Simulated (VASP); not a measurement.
# GaSb3 (Pm-3m) in VASP: further runs

The runs below take GaSb3 through relaxation of cell and atoms, single point, with PBEsol.

Everything below comes from runs of VASP 6.6.1. Logs are shortened: lines on timing, memory, paths and dates and some standing lists are left out, and cuts for length are marked.

## 1. The cell of the first run

Symmetry: Pm-3m, No. 221, cubic system. Conventional cell: a = 4.700 Å, b = 4.700 Å, c = 4.700 Å, α = 90.00°, β = 90.00°, γ = 90.00°. Ga (site symmetry m-3m) has 12 Sb at 3.32 Å within 4.4 Å. Sb (site symmetry 4/mmm) has 4 Ga at 3.32 Å and 8 Sb at 3.32 Å within 4.4 Å.

## 2. Relaxation of cell and atoms, PBEsol, target pressure 20 GPa, at which the enthalpy is minimised

File INCAR:

```
SYSTEM = GaSb3
PREC     = Accurate       ! precision mode
ENCUT    = 500            ! plane-wave cutoff, eV
EDIFF    = 1E-7           ! SCF threshold, eV
ISMEAR   = 0              ! smearing method
SIGMA    = 0.02           ! smearing width, eV
LREAL    = .FALSE.        ! projectors in reciprocal space
LASPH    = .TRUE.         ! aspherical terms in the spheres
NELM     = 120            ! most SCF steps
ALGO     = Normal         ! electronic algorithm
ISIF     = 3              ! what is computed and relaxed
LWAVE    = .FALSE.        ! write WAVECAR
LCHARG   = .FALSE.        ! write CHGCAR
GGA      = PS             ! functional
IBRION   = 2              ! ionic algorithm
NSW      = 80             ! ionic steps
EDIFFG   = -0.03          ! ionic threshold
PSTRESS  = 200.0        
GGA_COMPAT= .FALSE.      
NELMIN   = 4
```

File KPOINTS:

```
regular mesh
0
G
  4 4 4
  0 0 0
```

File POSCAR:

```
GaSb3
1.0
    4.7000000000      0.0000000000      0.0000000000
    0.0000000000      4.7000000000      0.0000000000
    0.0000000000      0.0000000000      4.7000000000
Ga Sb
1 3
Direct
    0.0000000000      0.0000000000      0.0000000000
    0.0000000000      0.5000000000      0.5000000000
    0.5000000000      0.0000000000      0.5000000000
    0.5000000000      0.5000000000      0.0000000000
```

Potentials or basis: VASP PAW PBE potentials, release 64 (Ga_d, Sb).

Run with:

```sh
cat potpaw_PBE.64/Ga_d/POTCAR potpaw_PBE.64/Sb/POTCAR > POTCAR
mpirun -np 1 vasp_std > vasp.out
```

OUTCAR:

```text
SYSTEM = GaSb3
   PREC = Accurate
   ENCUT = 500
   EDIFF = 1E-7
   ISMEAR = 0
   LREAL = .FALSE.
   LASPH = .TRUE.
   NELM = 120
   ISIF = 3
   GGA = PS
   IBRION = 2
   NSW = 80
   EDIFFG = -0.03
   PSTRESS = 200.0
   NELMIN = 4

 ion  position               nearest neighbor table
   1  0.000  0.000  0.000-   2 3.32   3 3.32   4 3.32   2 3.32   3 3.32   2 3.32   4 3.32   2 3.32
                             3 3.32   4 3.32   3 3.32   4 3.32
   2  0.000  0.500  0.500-   1 3.32   3 3.32   4 3.32   1 3.32   4 3.32   1 3.32   3 3.32   1 3.32
                             3 3.32   4 3.32   4 3.32   3 3.32
   3  0.500  0.000  0.500-   1 3.32   2 3.32   4 3.32   1 3.32   4 3.32   2 3.32   4 3.32   4 3.32
                             1 3.32   2 3.32   1 3.32   2 3.32
   4  0.500  0.500  0.000-   1 3.32   2 3.32   3 3.32   2 3.32   3 3.32   1 3.32   3 3.32   3 3.32
                             1 3.32   2 3.32   2 3.32   1 3.32

  LATTYP: Found a simple cubic cell.
 ALAT       =     4.7000000000

  Lattice vectors:

 A1 = (   4.7000000000,   0.0000000000,   0.0000000000)
 A2 = (   0.0000000000,   4.7000000000,   0.0000000000)
 A3 = (   0.0000000000,   0.0000000000,   4.7000000000)

Analysis of symmetry for initial positions (statically):
=====================================================================
 Subroutine PRICEL returns:
 Original cell was already a primitive cell.

 Routine SETGRP: Setting up the symmetry group for a
 simple cubic supercell.

 Subroutine GETGRP returns: Found 48 space group operations
 (whereof 48 operations were pure point group operations)
 out of a pool of 48 trial point group operations.

The static configuration has the point symmetry O_h .

Analysis of symmetry for dynamics (positions and initial velocities):
=====================================================================
 Subroutine PRICEL returns:
 Original cell was already a primitive cell.

 Routine SETGRP: Setting up the symmetry group for a
 simple cubic supercell.

 Subroutine GETGRP returns: Found 48 space group operations
 (whereof 48 operations were pure point group operations)
 out of a pool of 48 trial point group operations.

The dynamic configuration has the point symmetry O_h .

 Subroutine INISYM returns: Found 48 space group operations
 (whereof 48 operations are pure point group operations),
 and found     1 'primitive' translations

----------------------------------------------------------------------------------------

                                     Primitive cell

  volume of cell :     103.8230

  direct lattice vectors                    reciprocal lattice vectors
     4.700000000  0.000000000  0.000000000     0.212765957  0.000000000  0.000000000
     0.000000000  4.700000000  0.000000000     0.000000000  0.212765957  0.000000000
     0.000000000  0.000000000  4.700000000     0.000000000  0.000000000  0.212765957

  length of vectors
     4.700000000  4.700000000  4.700000000     0.212765957  0.212765957  0.212765957

  position of ions in fractional coordinates (direct lattice)
     0.000000000  0.000000000  0.000000000
     0.000000000  0.500000000  0.500000000
     0.500000000  0.000000000  0.500000000
     0.500000000  0.500000000  0.000000000

  ion indices of the primitive-cell ions
   primitive index   ion index
                 1           1
                 2           2
                 3           3
                 4           4

----------------------------------------------------------------------------------------

 KPOINTS: regular mesh

Automatic generation of k-mesh.
 Grid dimensions read from file:
 generate k-points for:    4    4    4

 Generating k-lattice:

  Cartesian coordinates                     Fractional coordinates (reciprocal lattice)
     0.053191489  0.000000000  0.000000000     0.250000000  0.000000000  0.000000000
     0.000000000  0.053191489  0.000000000     0.000000000  0.250000000  0.000000000
     0.000000000  0.000000000  0.053191489     0.000000000  0.000000000  0.250000000

  Length of vectors
     0.053191489  0.053191489  0.053191489

  Shift w.r.t. Gamma in fractional coordinates (k-lattice)
     0.000000000  0.000000000  0.000000000

 Subroutine IBZKPT returns following result:
 ===========================================

 Found     10 irreducible k-points:

 Following reciprocal coordinates:
            Coordinates               Weight
  0.000000  0.000000  0.000000      1.000000
  0.250000  0.000000  0.000000      6.000000
  0.500000  0.000000  0.000000      3.000000
  0.250000  0.250000  0.000000     12.000000
  0.500000  0.250000  0.000000     12.000000
  0.500000  0.500000  0.000000      3.000000
  0.250000  0.250000  0.250000      8.000000
  0.500000  0.250000  0.250000     12.000000
  0.500000  0.500000  0.250000      6.000000
  0.500000  0.500000  0.500000      1.000000
   k-points           NKPTS =     10   k-points in BZ     NKDIM =     10   number of bands    NBANDS=     18
   number of dos      NEDOS =    301   number of ions     NIONS =      4
   total plane-waves  NPLWV =  46656
   dimension x,y,z NGX =    36 NGY =   36 NGZ =   36
   dimension x,y,z NGXF=    72 NGYF=   72 NGZF=   72
   ions per type =               1   3
   NGX,Y,Z   is equivalent  to a cutoff of  12.73, 12.73, 12.73 a.u.
   NGXF,Y,Z  is equivalent  to a cutoff of  25.47, 25.47, 25.47 a.u.
 SYSTEM =  GaSb3
   PREC   = accura    normal or accurate (medium, high low for compatibility)
   ISTART =      0    job   : 0-new  1-cont  2-samecut
   ICHARG =      2    charge: 1-file 2-atom 10-const
   ISPIN  =      1    spin polarized calculation?
   LNONCOLLINEAR =      F non collinear calculations
   LSORBIT =      F    spin-orbit coupling
   LASPH  =      T    aspherical Exc in radial PAW
   ENCUT  =  500.0 eV  36.75 Ry    6.06 a.u.   8.57  8.57  8.57*2*pi/ulx,y,z
   NELM   =    120;   NELMIN=  4; NELMDL= -5     # of ELM steps
   EDIFF  = 0.1E-06   stopping-criterion for ELM
   LREAL  =      F    real-space projection
   EDIFFG = -.3E-01   stopping-criterion for IOM
   NSW    =     80    number of steps for IOM
   IBRION =      2    ionic relax: 0-MD 1-quasi-New 2-CG
   NFREE  =      1    steps in history (QN), initial steepest desc. (CG)
   ISIF   =      3    stress and relaxation
   ISYM   =      2    0-nonsym 1-usesym 2-fastsym
   POTIM  = 0.5000    time-step for ionic-motion
   TEBEG  =    0.0;   TEEND  =   0.0 temperature during run
   PSTRESS=  200.0 pullay stress
   NELECT =      28.0000    total number of electrons
   NUPDOWN=      -1.0000    fix difference up-down
   EMIN   =  10.00;   EMAX   =-10.00  energy-range for DOS
   EFERMI =   0.00;   METHOD = LEGACY
   ISMEAR =     0;   SIGMA  =   0.02  broadening in eV -4-tet -1-fermi 0-gaus
   EFERMI_NEDOS =   21; number of points for ismear=-14 and -15
   IALGO  =     38    algorithm
   IMIX   =      4    mixing-type and parameters
     AMIX     =   0.40;   BMIX     =  1.00
     AMIX_MAG =   1.60;   BMIX_MAG =  1.00
  volume/ion in A,a.u.               =      25.96       175.16
  Fermi-wavevector in a.u.,A,eV,Ry     =   1.057701  1.998765 15.221270  1.118732
  Thomas-Fermi vector in A             =   2.192984
   LORBIT       =      0    0 simple, 1 ext, 2 COOP (PROOUT), +10 PAW based schemes
   GGA     = PS    functional components
   LHFCALC =     F    Hartree Fock is set to
   AEXX    =    0.0000 exact exchange contribution
   IVDW    =     0    specifies the selected vdW correction
   LEPSILON=     F    determine dielectric tensor
   LRPA    =     F    only Hartree local field effects (RPA)
 conjugate gradient relaxation of ions
 non-spin polarized calculation
 Gauss-broadening in eV      SIGMA  =   0.02
  energy-cutoff  :      500.00
  volume of cell :      103.82
 maximum number of plane-waves:      2666
 NGX is ok and might be reduce to    36

--------------------------------------- Ionic step        1  -------------------------------------------

 number of electron      27.9999989 magnetization

 Free energy of the ion-electron system (eV)
  ---------------------------------------------------
  ext. energy  EPLUGINS =         0.00000000
  ---------------------------------------------------
  free energy    TOTEN  =       -16.19424235 eV

  energy without entropy =      -16.19284979  energy(sigma->0) =      -16.19354607

 E-fermi :   7.2765     XC(G=0): -10.2929

 val. band max:        7.2662319259   @ k =   0.2500   0.2500   0.2500
 cond. band min:       7.3121621824   @ k =   0.5000   0.2500   0.2500
 fundamental gap:      0.0459302565
 Fermi energy:         7.2765154516

 k-point     1 :       0.0000    0.0000    0.0000
  band No.  band energies     occupation
      1      -7.5217      2.00000
      2      -7.5217      2.00000
      3      -7.5169      2.00000
      4      -7.5169      2.00000
      5      -7.5169      2.00000
      6      -5.1182      2.00000
[... 10 lines left out ...]
     17       9.0710      0.00000
     18       9.0710      0.00000
[... 338 lines left out ...]
  FREE ENERGIE OF THE ION-ELECTRON SYSTEM (eV)
  ---------------------------------------------------
  free  energy   TOTEN  =       -15.2754349748 eV

  energy  without entropy=      -15.2725816956  energy(sigma->0) =      -15.27400834

  enthalpy is  TOTEN    =        -5.0792780414 eV   P V=       10.1961569335

--------------------------------------- Ionic step        5  -------------------------------------------

 number of electron      28.0000017 magnetization

 Free energy of the ion-electron system (eV)
  ---------------------------------------------------
  ext. energy  EPLUGINS =         0.00000000
  ---------------------------------------------------
  free energy    TOTEN  =       -15.20248607 eV

  energy without entropy =      -15.19909290  energy(sigma->0) =      -15.20078948

 E-fermi :  10.8057     XC(G=0): -11.4247

 val. band max:       10.8033665554   @ k =   0.2500   0.2500   0.0000
 cond. band min:      10.9152822088   @ k =   0.5000   0.2500   0.2500
 fundamental gap:      0.1119156535
 Fermi energy:        10.8056659954

 k-point     1 :       0.0000    0.0000    0.0000
  band No.  band energies     occupation
      1      -4.2340      2.00000
      2      -4.2340      2.00000
      3      -4.2150      2.00000
      4      -4.2150      2.00000
      5      -4.2150      2.00000
      6      -3.9580      2.00000
[... 10 lines left out ...]
     17      12.5108      0.00000
     18      12.5108      0.00000
[... 209 lines left out ...]
 POSITION                                       TOTAL-FORCE (eV/Angst)
 -----------------------------------------------------------------------------------
      0.00000      0.00000      0.00000        -0.000000     -0.000000      0.000000
      0.00000      2.16407      2.16407        -0.000000      0.000000      0.000000
      2.16407      0.00000      2.16407         0.000000      0.000000      0.000000
      2.16407      2.16407     -0.00000         0.000000      0.000000      0.000000
 -----------------------------------------------------------------------------------
    total drift:                                0.000000     -0.000000     -0.000000

  FREE ENERGIE OF THE ION-ELECTRON SYSTEM (eV)
  ---------------------------------------------------
  free  energy   TOTEN  =       -15.2024860742 eV

  energy  without entropy=      -15.1990928957  energy(sigma->0) =      -15.20078948

  enthalpy is  TOTEN    =        -5.0814579646 eV   P V=       10.1210281096

 reached required accuracy - stopping structural energy minimisation
```

Wall time 1.9 min (1 thread of Intel Xeon 8481C, shared host); peak memory 0.22 GiB.

Results:

- Free energy: -15.2025 eV
- Relaxed volume: 20.27 Å³/atom
- Relaxed cell: a = 4.328 Å, b = 4.328 Å, c = 4.328 Å, α = 90.00°, β = 90.00°, γ = 90.00°
- Space group after relaxing (to 0.1 Å): Pm-3m (No. 221)
- Energy change on relaxing (the run minimises the enthalpy): +247.9 meV/atom
- Ionic steps: 5
- Pressure after relaxing: 19.9 GPa
- Band gap on the k mesh: zero (bands 14 and 15 overlap by 6.76 eV)

The path:
```
step  energy change (eV)  largest force (eV/Å)  pressure (GPa)  volume (Å³)
   1              0.0000                0.0000           -1.97       103.82
   2              8.4279                0.0000          110.13        59.00
   3              0.7916                0.0000           17.13        82.81
   4              0.9188                0.0000           18.97        81.68
   5              0.9918                0.0000           19.86        81.08
```

Final structure:
```xyz
4
Lattice="4.3281 0.0000 0.0000 0.0000 4.3281 0.0000 0.0000 0.0000 4.3281" Properties=species:S:1:pos:R:3 pbc="T T T"
Ga    0.0000    0.0000    0.0000
Sb    0.0000    2.1641    2.1641
Sb    2.1641    0.0000    2.1641
Sb    2.1641    2.1641    0.0000
```

Caveat: the cell is relaxed towards a set pressure, so the run minimises the enthalpy, not the energy; the volume moved by over 15 % at a fixed basis, so the end points are rough; the PAW data sets were made with another functional, which shifts forces and pressure a little; spin-orbit coupling is left out, which moves the levels of the heavy elements.

## 3. Relaxation of cell and atoms, PBEsol

File INCAR:

```
  PREC = Accurate
  ENCUT = 500
  EDIFF = 1E-7
  ISMEAR = 0
  SIGMA = 0.02
  LREAL = F
  LASPH = T
  NELM = 120
  ALGO = Normal
  ISIF = 3
  LWAVE = F
  LCHARG = F
  GGA = PS
  IBRION = 2
  NSW = 80
  EDIFFG = -0.03
  GGA_COMPAT = F
  NELMIN = 4
```

File KPOINTS:

```
regular mesh
0
Gamma
  4 4 4
```

POSCAR is that of step 2.

Potentials or basis: VASP PAW PBE potentials, release 64 (Ga_d, Sb).

Run with:

```sh
cat potpaw_PBE.64/Ga_d/POTCAR potpaw_PBE.64/Sb/POTCAR > POTCAR
mpirun -np 1 vasp_std > vasp.out
```

Wall time 36 s (1 thread of Intel Xeon (Emerald Rapids), shared host); peak memory 0.22 GiB.

It converged, with:

```yaml
Free_energy: -16.2161 eV
Relaxed_volume: 25.09 Å³/atom
Relaxed_cell: a = 4.647 Å, b = 4.647 Å, c = 4.647 Å, α = 90.00°, β = 90.00°, γ = 90.00°
Space_group_after_relaxing_to_0.1_Å: Pm-3m (No. 221)
Energy_gained_by_relaxing: 5.5 meV/atom
Ionic_steps: 3
Pressure_after_relaxing: 0.0 GPa
Band_gap_on_the_k_mesh: zero (bands 14 and 15 overlap by 5.20 eV)
```

Step by step:
| step | energy change (eV) | largest force (eV/Å) | pressure (GPa) | volume (Å³) |
| --- | --- | --- | --- | --- |
| 1 | 0.0000 | 0.0000 | -1.97 | 103.82 |
| 2 | -0.0188 | 0.0000 | 0.80 | 99.11 |
| 3 | -0.0219 | 0.0000 | 0.00 | 100.36 |

Final structure:
```
CELL_PARAMETERS angstrom
4.64711 0.00000 0.00000
0.00000 4.64711 0.00000
0.00000 0.00000 4.64711
ATOMIC_POSITIONS crystal
Ga 0.00000 0.00000 0.00000
Sb 0.00000 0.50000 0.50000
Sb 0.50000 0.00000 0.50000
Sb 0.50000 0.50000 0.00000
```

Levels at points of the mesh, in eV from the Fermi level:
```tsv
k point	band 10	band 11	band 12	band 13	band 14	band 15	band 16	band 17	band 18
(0.00, 0.00, 0.00)	-4.55	-4.55	-4.29	0.83	0.83	0.83	1.78	1.78	1.78
(0.50, 0.00, 0.00)	-3.11	-3.11	-2.15	-2.15	-1.13	-0.92	2.05	2.59	2.59
(0.50, 0.50, 0.00)	-2.43	-1.43	-1.43	-1.41	-1.09	-1.09	-1.01	0.81	3.84
(0.50, 0.50, 0.50)	-5.52	-5.25	-5.25	-5.25	4.11	4.11	4.44	4.44	4.44
```

Caveat: the PAW data sets were made with another functional, which shifts forces and pressure a little; spin-orbit coupling is left out, which moves the levels of the heavy elements.

## 4. Single point, PBEsol

This run uses another cell than the first one, of 23.39 Å³/atom.

File INCAR:

```
PREC = Accurate
ENCUT = 500
EDIFF = 1E-6
ISMEAR = 0
SIGMA = 0.02
LREAL = F
LASPH = T
NELM = 120
ALGO = Normal
ISIF = 2
LWAVE = F
LCHARG = T
GGA = PS
LELF = T
LVHAR = T
NBANDS = 22
GGA_COMPAT = F
```

File KPOINTS:

```
Automatic mesh
0
Gamma
  4 4 4
```

File POSCAR:

```
GaSb3
1.0
    4.5398777421      0.0000000000      0.0000000000
    0.0000000000      4.5398777421      0.0000000000
    0.0000000000      0.0000000000      4.5398777421
Ga Sb
1 3
Direct
    0.0000000000      0.0000000000      0.0000000000
    0.0000000000      0.5000000000      0.5000000000
    0.5000000000      0.0000000000      0.5000000000
    0.5000000000      0.5000000000      0.0000000000
```

Run with:

```sh
cat potpaw_PBE.64/Ga_d/POTCAR potpaw_PBE.64/Sb/POTCAR > POTCAR
mpirun -np 1 vasp_std > vasp.out
```

Wall time 15 s (1 thread of Intel Xeon 8481C, shared host); peak memory 0.21 GiB.

The run converged. Its results:

- Free energy: -16.1152 eV
- Pressure: 5.1 GPa
- Band gap on the k mesh: zero (bands 14 and 15 overlap by 5.70 eV)

Levels at points of the mesh, in eV from the Fermi level:
| k point | band 12 | band 13 | band 14 | band 15 | band 16 | band 17 |
| --- | --- | --- | --- | --- | --- | --- |
| (0.00, 0.00, 0.00) | -4.43 | 0.78 | 0.78 | 0.78 | 1.71 | 1.71 |
| (0.50, 0.00, 0.00) | -2.48 | -2.48 | -1.39 | -1.19 | 2.33 | 2.68 |
| (0.50, 0.50, 0.00) | -1.55 | -1.55 | -1.31 | -1.31 | -1.06 | 0.57 |
| (0.50, 0.50, 0.50) | -5.79 | -5.79 | 4.39 | 4.39 | 4.76 | 4.76 |

Caveat: the cell stands under pressure; the PAW data sets were made with another functional, which shifts forces and pressure a little; spin-orbit coupling is left out, which moves the levels of the heavy elements.

## 5. Summary

```tsv
task	cell	gap on the mesh (eV)	pressure (GPa)
relaxation of cell and atoms	relaxed to 20 GPa from a = 4.700 Å, 4 atoms	none	19.9
relaxation of cell and atoms	relaxed from a = 4.700 Å, 4 atoms	none	0.0
single point	a = 4.540 Å, 4 atoms	none	5.1
```

Alike in all rows: level PBEsol; potentials or basis VASP PAW PBE potentials, release 64 (Ga_d, Sb); no spin polarisation; k mesh 4 × 4 × 4; cutoff (eV) 500; smearing gaussian 0.02 eV.

Caveats: the PAW data sets were made with another functional, which shifts forces and pressure a little; spin-orbit coupling is left out, which moves the levels of the heavy elements; the cell is relaxed towards a set pressure, so the run minimises the enthalpy, not the energy (at least some runs); the volume moved by over 15 % at a fixed basis, so the end points are rough (at least some runs); the cell stands under pressure (at least some runs).

Absolute energies hang on the potentials; compare differences alone.

The gap in the log of VASP goes by the Fermi energy; the results here count the filled bands.